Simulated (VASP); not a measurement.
A run of VASP 6.6.1 is set up as follows.

File INCAR:

```
ALGO = Normal
EDIFF = 1E-6
ENCUT = 500
GGA = CA
GGA_COMPAT = False
ISIF = 2
ISMEAR = -1
LASPH = True
LCHARG = False
LREAL = False
LWAVE = False
NBANDS = 37
NELM = 120
PREC = Accurate
SIGMA = 0.01
```

KPOINTS

```
k-points
0
Gamma
  6 6 6
```

POSCAR

```
SrIr2
1.0
    0.0000000000      3.9742784445      3.9742784445
    3.9742784445      0.0000000000      3.9742784445
    3.9742784445      3.9742784445      0.0000000000
Sr Ir
2 4
Direct
    0.0000000000      0.0000000000      0.0000000000
    0.2500000000      0.2500000000      0.2500000000
    0.6250000000      0.6250000000      0.6250000000
    0.1250000000      0.6250000000      0.6250000000
    0.6250000000      0.6250000000      0.1250000000
    0.6250000000      0.1250000000      0.6250000000
```

Potentials or basis: VASP PAW LDA potentials, release 64 (Sr_sv, Ir).

Launch:

```console
$ cat potpaw_LDA.64/Sr_sv/POTCAR potpaw_LDA.64/Ir/POTCAR > POTCAR
$ mpirun -np 1 vasp_std > vasp.out
```

Q: Estimate the band gap on the k mesh.

A: Zero (bands 28 and 29 overlap by 1.22 eV).

Q: Predict the pressure.

A: -17.4 GPa.

Caveat: the cell stands under tension; spin-orbit coupling is left out, which moves the levels of the heavy elements.

Cost: the LDA single point behind this (6 atoms in its input) took 48 s on one MPI rank of Intel Xeon 8481C. The host was shared with other jobs.
